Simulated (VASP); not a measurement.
# InSb in VASP: further runs

The runs below take InSb through single point, with PBE+D3(BJ).

All numbers are computed with VASP 6.6.1; they aren't measurements. Logs are shortened: lines on timing, memory, paths and dates and some standing lists are left out, and cuts for length are marked.

**1. The cell of the first run**

The cell holds a slab with vacuum, 4 atoms: a = 4.645 Å, b = 4.645 Å, c = 19.049 Å, α = 90.00°, β = 90.00°, γ = 120.00°.

**2. Single point, PBE+D3(BJ) (layers slid over each other)**

Input file INCAR:

```
ALGO = Normal
DIPOL = 0.5 0.5 0.400
EDIFF = 1E-6
ENCUT = 400
GGA = PE
GGA_COMPAT = F
IDIPOL = 3
ISIF = 2
ISMEAR = 0
IVDW = 12
LASPH = T
LCHARG = F
LDIPOL = T
LREAL = F
LWAVE = F
NBANDS = 26
NELM = 120
NELMDL = -8
PREC = Accurate
SIGMA = 0.05
```

Input file KPOINTS:

```
k-points
0
Gamma
  6 6 1
```

Input file POSCAR:

```
InSb
1.0
    4.6453220799      0.0000000000      0.0000000000
   -2.3226610400      4.0229669299      0.0000000000
    0.0000000000      0.0000000000     19.0491156800
In Sb
2 2
Direct
    0.3333333333      0.6666666667      0.2768925303
    1.0000000000      0.0000000000      0.5642842356
    0.6666666667      0.3333333333      0.2362314385
    0.6666666667      0.3333333333      0.5236231439
```

Potentials or basis: VASP PAW PBE potentials, release 64 (In_d, Sb).

On the command line:

```sh
> cat potpaw_PBE.64/In_d/POTCAR potpaw_PBE.64/Sb/POTCAR > POTCAR
> mpirun -np 1 vasp_std > vasp.out
```

OUTCAR:

```text
EDIFF = 1E-6
   ENCUT = 400
   GGA = PE
   ISIF = 2
   ISMEAR = 0
   IVDW = 12
   LASPH = T
   LREAL = F
   NELM = 120
   NELMDL = -8
   PREC = Accurate
 IVDW          = 12

 ion  position               nearest neighbor table
   1  0.333  0.667  0.277-   3 2.79   3 2.79   3 2.79
   2  0.000  0.000  0.564-   4 2.79   4 2.79   4 2.79
   3  0.667  0.333  0.236-   1 2.79   1 2.79   1 2.79
   4  0.667  0.333  0.524-   2 2.79   2 2.79   2 2.79

  LATTYP: Found a hexagonal cell.
 ALAT       =     4.6453220799
 C/A-ratio  =     4.1007093485

  Lattice vectors:

 A1 = (   4.6453220799,   0.0000000000,   0.0000000000)
 A2 = (  -2.3226610400,   4.0229669299,   0.0000000000)
 A3 = (   0.0000000000,   0.0000000000,  19.0491156800)

Analysis of symmetry for initial positions (statically):
=====================================================================
 Subroutine PRICEL returns:
 Original cell was already a primitive cell.

 Routine SETGRP: Setting up the symmetry group for a
 hexagonal supercell.

 Subroutine GETGRP returns: Found  6 space group operations
 (whereof  6 operations were pure point group operations)
 out of a pool of 24 trial point group operations.

The static configuration has the point symmetry C_3v.

Analysis of symmetry for dynamics (positions and initial velocities):
=====================================================================
 Subroutine PRICEL returns:
 Original cell was already a primitive cell.

 Routine SETGRP: Setting up the symmetry group for a
 hexagonal supercell.

 Subroutine GETGRP returns: Found  6 space group operations
 (whereof  6 operations were pure point group operations)
 out of a pool of 24 trial point group operations.

The dynamic configuration has the point symmetry C_3v.

 Subroutine INISYM returns: Found  6 space group operations
 (whereof  6 operations are pure point group operations),
 and found     1 'primitive' translations

----------------------------------------------------------------------------------------

                                     Primitive cell

  volume of cell :     355.9894

  direct lattice vectors                    reciprocal lattice vectors
     4.645322080  0.000000000  0.000000000     0.215270326  0.124286381  0.000000000
    -2.322661040  4.022966930  0.000000000     0.000000000  0.248572762  0.000000000
     0.000000000  0.000000000 19.049115680     0.000000000  0.000000000  0.052495875

  length of vectors
[... 65 lines left out ...]
   LASPH  =      T    aspherical Exc in radial PAW
   ENCUT  =  400.0 eV  29.40 Ry    5.42 a.u.   7.58  7.58 31.06*2*pi/ulx,y,z
   NELM   =    120;   NELMIN=  2; NELMDL= -8     # of ELM steps
   EDIFF  = 0.1E-05   stopping-criterion for ELM
   LREAL  =      F    real-space projection
[... 7 lines left out ...]
   TEBEG  =    0.0;   TEEND  =   0.0 temperature during run
   PSTRESS=    0.0 pullay stress
   NELECT =      36.0000    total number of electrons
   NUPDOWN=      -1.0000    fix difference up-down
   EMIN   =  10.00;   EMAX   =-10.00  energy-range for DOS
   EFERMI =   0.00;   METHOD = LEGACY
   ISMEAR =     0;   SIGMA  =   0.05  broadening in eV -4-tet -1-fermi 0-gaus
   EFERMI_NEDOS =   21; number of points for ismear=-14 and -15
   IALGO  =     38    algorithm
   IMIX   =      4    mixing-type and parameters
     AMIX     =   0.40;   BMIX     =  1.00
     AMIX_MAG =   1.60;   BMIX_MAG =  1.00
  volume/ion in A,a.u.               =      89.00       600.58
  Fermi-wavevector in a.u.,A,eV,Ry     =   0.762717  1.441326  7.915011  0.581737
  Thomas-Fermi vector in A             =   1.862240
   LORBIT       =      0    0 simple, 1 ext, 2 COOP (PROOUT), +10 PAW based schemes
   GGA     = PE    functional components
   LHFCALC =     F    Hartree Fock is set to
   AEXX    =    0.0000 exact exchange contribution
   IVDW    =    12    specifies the selected vdW correction
   LEPSILON=     F    determine dielectric tensor
   LRPA    =     F    only Hartree local field effects (RPA)
 non-spin polarized calculation
 Gauss-broadening in eV      SIGMA  =   0.05
  energy-cutoff  :      400.00
  volume of cell :      355.99
 maximum number of plane-waves:      6493
   NGX = 15   NGY = 15   NGZ = 63

 number of electron      36.0000020 magnetization

 dipolmoment           0.000000      0.000000     -0.128060 electrons x Angstroem

 Free energy of the ion-electron system (eV)
  ---------------------------------------------------
  ext. energy  EPLUGINS =         0.00000000
  ---------------------------------------------------
  free energy    TOTEN  =       -12.37527437 eV

  energy without entropy =      -12.37517696  energy(sigma->0) =      -12.37522566

 E-fermi :  -0.8139     XC(G=0):  -4.2684

 val. band max:       -0.9068729002   @ k =   0.0000   0.0000   0.0000
 cond. band min:      -0.7299228629   @ k =   0.0000   0.0000   0.0000
 fundamental gap:      0.1769500372
 Fermi energy:        -0.8139366129

 k-point     1 :       0.0000    0.0000    0.0000
  band No.  band energies     occupation
      1     -15.6916      2.00000
      2     -15.6274      2.00000
      3     -15.6274      2.00000
      4     -15.5522      2.00000
      5     -15.5522      2.00000
      6     -15.1371      2.00000
[... 192 lines left out ...]
     25       4.3102      0.00000
     26       4.9149      0.00000

------------------------ aborting loop because EDIFF is reached ----------------------------------------

 vacuum level on the upper side and lower side of the slab       (xc-potential included)        -0.711         0.518

 Edisp (eV)   -0.68839

 E8    (eV) :    -0.3377

  FORCE on cell =-STRESS in cart. coord.  units (eV):
  Direction    XX          YY          ZZ          XY          YZ          ZX
  --------------------------------------------------------------------------------------
  -------------------------------------------------------------------------------------
  Total      -0.13023    -0.13023    -0.47959     0.00000     0.00000     0.00000
  in kB      -0.58613    -0.58613    -2.15847     0.00000     0.00000     0.00000
  external pressure =       -1.11 kB  Pullay stress =        0.00 kB

 VOLUME and BASIS-vectors are now :
 -----------------------------------------------------------------------------
  energy-cutoff  :      400.00
  volume of cell :      355.99
      direct lattice vectors                 reciprocal lattice vectors
     4.645322080  0.000000000  0.000000000     0.215270326  0.124286381  0.000000000
    -2.322661040  4.022966930  0.000000000     0.000000000  0.248572762  0.000000000
     0.000000000  0.000000000 19.049115680     0.000000000  0.000000000  0.052495875

 POSITION                                       TOTAL-FORCE (eV/Angst)
 -----------------------------------------------------------------------------------
     -0.00000      2.68198      5.27456         0.000000     -0.000000      0.081845
      0.00000      0.00000     10.74912        -0.000000      0.000000      0.005533
      2.32266      1.34099      4.50000        -0.000000     -0.000000      0.009907
      2.32266      1.34099      9.97456        -0.000000      0.000000     -0.097285
 -----------------------------------------------------------------------------------
    total drift:                                0.000000      0.000000     -0.000333

  FREE ENERGIE OF THE ION-ELECTRON SYSTEM (eV)
  ---------------------------------------------------
  free  energy   TOTEN  =       -13.0636692356 eV

  energy  without entropy=      -13.0635718269  energy(sigma->0) =      -13.06362053

 vacuum level on the upper side and lower side of the slab         2.824         4.087
```

stdout:

```text
POSCAR found type information on POSCAR InSb
 POSCAR found :  2 types and       4 ions
 scaLAPACK will be used
 LDA part: xc-table for (Slater+PW92), standard interpolation
 POSCAR, INCAR and KPOINTS ok, starting setup
 FFT: planning ... GRIDC
 FFT: planning ... GRID_SOFT
 FFT: planning ... GRID
 WAVECAR not read
 entering main loop
```

It took 1.8 min on 1 thread of Intel Xeon 8481C, shared host; peak memory 0.34 GiB.

What came out:

- Free energy: -13.0637 eV
- Largest force: 0.097 eV/Å
- Band gap on the k mesh: 0.18 eV
- Dispersion energy per atom: -0.172 eV

Forces on the atoms (eV/Å):
```
In   0.000  0.000  0.082
In   0.000  0.000  0.006
Sb   0.000  0.000  0.010
Sb   0.000  0.000 -0.097
```

Caveat: the cell differs from its parent crystal (layers slid over each other); semilocal functionals underestimate gaps, and a narrow one can read as zero; spin-orbit coupling is left out, which moves the levels of the heavy elements.

**3. Single point, PBE+D3(BJ) (layers slid over each other)**

Input file INCAR:

```
ALGO = Normal
DIPOL = 0.5 0.5 0.369
EDIFF = 1E-6
ENCUT = 400
GGA = PE
GGA_COMPAT = False
IDIPOL = 3
ISIF = 2
ISMEAR = 0
IVDW = 12
LASPH = True
LCHARG = False
LDIPOL = True
LREAL = False
LWAVE = False
NBANDS = 26
NELM = 120
NELMDL = -8
PREC = Accurate
SIGMA = 0.05
```

KPOINTS is that of step 2.

Input file POSCAR:

```
InSb
1.0
    4.6453220799      0.0000000000      0.0000000000
   -2.3226610400      4.0229669299      0.0000000000
    0.0000000000      0.0000000000     19.0491156800
In Sb
2 2
Direct
    0.3333333333      0.6666666667      0.2768925303
    1.3333333333     -0.3333333333      0.5012891853
    0.6666666667      0.3333333333      0.2362314385
    1.0000000000      0.0000000000      0.4606280936
```

Potentials or basis: VASP PAW PBE potentials, release 64 (In_d, Sb).

On the command line:

```sh
> cat potpaw_PBE.64/In_d/POTCAR potpaw_PBE.64/Sb/POTCAR > POTCAR
> mpirun -np 1 vasp_std > vasp.out
```

OUTCAR:

```text
EDIFF = 1E-6
   ENCUT = 400
   GGA = PE
   ISIF = 2
   ISMEAR = 0
   IVDW = 12
   LASPH = True
   LREAL = False
   NELM = 120
   NELMDL = -8
   PREC = Accurate
 IVDW          = 12

 ion  position               nearest neighbor table
   1  0.333  0.667  0.277-   3 2.79   3 2.79   3 2.79
   2  0.333  0.667  0.501-   4 2.79   4 2.79   4 2.79
   3  0.667  0.333  0.236-   1 2.79   1 2.79   1 2.79
   4  0.000  0.000  0.461-   2 2.79   2 2.79   2 2.79

  LATTYP: Found a hexagonal cell.
 ALAT       =     4.6453220799
 C/A-ratio  =     4.1007093485

  Lattice vectors:

 A1 = (   4.6453220799,   0.0000000000,   0.0000000000)
 A2 = (  -2.3226610400,   4.0229669299,   0.0000000000)
 A3 = (   0.0000000000,   0.0000000000,  19.0491156800)

Analysis of symmetry for initial positions (statically):
=====================================================================
 Subroutine PRICEL returns:
 Original cell was already a primitive cell.

 Routine SETGRP: Setting up the symmetry group for a
 hexagonal supercell.

 Subroutine GETGRP returns: Found  6 space group operations
 (whereof  6 operations were pure point group operations)
 out of a pool of 24 trial point group operations.

The static configuration has the point symmetry C_3v.

Analysis of symmetry for dynamics (positions and initial velocities):
=====================================================================
 Subroutine PRICEL returns:
 Original cell was already a primitive cell.

 Routine SETGRP: Setting up the symmetry group for a
 hexagonal supercell.

 Subroutine GETGRP returns: Found  6 space group operations
 (whereof  6 operations were pure point group operations)
 out of a pool of 24 trial point group operations.

The dynamic configuration has the point symmetry C_3v.

 Subroutine INISYM returns: Found  6 space group operations
 (whereof  6 operations are pure point group operations),
 and found     1 'primitive' translations

----------------------------------------------------------------------------------------
[... 104 lines left out ...]
   GGA     = PE    functional components
   LHFCALC =     F    Hartree Fock is set to
   AEXX    =    0.0000 exact exchange contribution
   IVDW    =    12    specifies the selected vdW correction
   LEPSILON=     F    determine dielectric tensor
   LRPA    =     F    only Hartree local field effects (RPA)
 non-spin polarized calculation
 Gauss-broadening in eV      SIGMA  =   0.05
  energy-cutoff  :      400.00
  volume of cell :      355.99
 maximum number of plane-waves:      6493
   NGX = 15   NGY = 15   NGZ = 63

 number of electron      36.0000010 magnetization

 dipolmoment           0.000000      0.000000     -0.119281 electrons x Angstroem

 Free energy of the ion-electron system (eV)
  ---------------------------------------------------
  ext. energy  EPLUGINS =         0.00000000
  ---------------------------------------------------
  free energy    TOTEN  =       -12.44258073 eV

  energy without entropy =      -12.44258040  energy(sigma->0) =      -12.44258056

 E-fermi :  -0.8103     XC(G=0):  -4.1236

 val. band max:       -0.9614589890   @ k =   0.0000   0.0000   0.0000
 cond. band min:      -0.6646594057   @ k =   0.0000   0.0000   0.0000
 fundamental gap:      0.2967995833
 Fermi energy:        -0.8102901515

 k-point     1 :       0.0000    0.0000    0.0000
  band No.  band energies     occupation
      1     -15.6642      2.00000
      2     -15.6012      2.00000
      3     -15.6012      2.00000
      4     -15.5284      2.00000
      5     -15.5284      2.00000
      6     -15.1790      2.00000
[... 192 lines left out ...]
     25       4.6290      0.00000
     26       4.8435      0.00000

------------------------ aborting loop because EDIFF is reached ----------------------------------------

 vacuum level on the upper side and lower side of the slab       (xc-potential included)        -0.568         0.538

 Edisp (eV)   -0.81924

 E8    (eV) :    -0.4076

  FORCE on cell =-STRESS in cart. coord.  units (eV):
  Direction    XX          YY          ZZ          XY          YZ          ZX
  --------------------------------------------------------------------------------------
  -------------------------------------------------------------------------------------
  Total      -0.13638    -0.13638    -0.70092     0.00000     0.00000     0.00000
  in kB      -0.61380    -0.61380    -3.15456     0.00000     0.00000     0.00000
  external pressure =       -1.46 kB  Pullay stress =        0.00 kB

 VOLUME and BASIS-vectors are now :
 -----------------------------------------------------------------------------
  energy-cutoff  :      400.00
  volume of cell :      355.99
      direct lattice vectors                 reciprocal lattice vectors
     4.645322080  0.000000000  0.000000000     0.215270326  0.124286381  0.000000000
    -2.322661040  4.022966930  0.000000000     0.000000000  0.248572762  0.000000000
     0.000000000  0.000000000 19.049115680     0.000000000  0.000000000  0.052495875

 POSITION                                       TOTAL-FORCE (eV/Angst)
 -----------------------------------------------------------------------------------
     -0.00000      2.68198      5.27456        -0.000000      0.000000      0.196532
     -0.00000      2.68198      9.54912        -0.000000      0.000000      0.033615
      2.32266      1.34099      4.50000        -0.000000      0.000000     -0.000790
      0.00000      0.00000      8.77456         0.000000     -0.000000     -0.229357
 -----------------------------------------------------------------------------------
    total drift:                                0.000000      0.000000     -0.001266

  FREE ENERGIE OF THE ION-ELECTRON SYSTEM (eV)
  ---------------------------------------------------
  free  energy   TOTEN  =       -13.2618165097 eV

  energy  without entropy=      -13.2618161793  energy(sigma->0) =      -13.26181634

 vacuum level on the upper side and lower side of the slab         2.990         4.143
```

OSZICAR:

```text
N       E                     dE             d eps       ncg     rms          rms(c)
DAV:   1     0.240555932080E+03    0.24056E+03   -0.12404E+04   396   0.902E+02
DAV:   2     0.610697753021E+01   -0.23445E+03   -0.23045E+03   440   0.260E+02
DAV:   3    -0.122293498678E+02   -0.18336E+02   -0.18269E+02   444   0.100E+02
[... 17 lines left out ...]
DAV:  21    -0.124425549590E+02   -0.55147E-04   -0.18896E-06   314   0.500E-03    0.126E-03
DAV:  22    -0.124425719707E+02   -0.17012E-04   -0.52752E-07   326   0.318E-03    0.642E-04
DAV:  23    -0.124425783979E+02   -0.64272E-05   -0.29626E-07   280   0.171E-03    0.589E-04
DAV:  24    -0.124425800225E+02   -0.16246E-05   -0.61755E-08   286   0.123E-03    0.245E-04
DAV:  25    -0.124425807259E+02   -0.70346E-06   -0.37745E-08   302   0.870E-04
   1 F= -.13261817E+02 E0= -.13261816E+02  d E =-.330485E-06
```

stdout:

```text
POSCAR found type information on POSCAR InSb
 POSCAR found :  2 types and       4 ions
 scaLAPACK will be used
 LDA part: xc-table for (Slater+PW92), standard interpolation
 POSCAR, INCAR and KPOINTS ok, starting setup
 FFT: planning ... GRIDC
 FFT: planning ... GRID_SOFT
 FFT: planning ... GRID
 WAVECAR not read
 entering main loop
```

Wall time 2.7 min (1 thread of Intel Xeon (Emerald Rapids), shared host); peak memory 0.34 GiB.

What came out:

```
Free energy                : -13.2618 eV
Largest force              : 0.229 eV/Å
Band gap on the k mesh     : 0.30 eV
Dispersion energy per atom : -0.205 eV
```

Forces on the atoms (eV/Å):
```
In   0.000  0.000  0.197
In   0.000  0.000  0.034
Sb   0.000  0.000 -0.001
Sb   0.000  0.000 -0.229
```

Levels at points of the mesh, in eV from the valence-band top:
| k point | band 16 | band 17 | band 18 | band 19 | band 20 | band 21 |
| --- | --- | --- | --- | --- | --- | --- |
| (0.00, 0.00, 0.00) | -0.52 | 0.00 | 0.00 | 0.30 | 0.74 | 2.37 |
| (0.50, 0.00, 0.00) | -1.14 | -1.12 | -0.66 | 0.88 | 1.08 | 1.99 |

Caveat: the cell differs from its parent crystal (layers slid over each other); semilocal functionals underestimate gaps, and a narrow one can read as zero; spin-orbit coupling is left out, which moves the levels of the heavy elements.

(Part 1 of 2 ends here.)
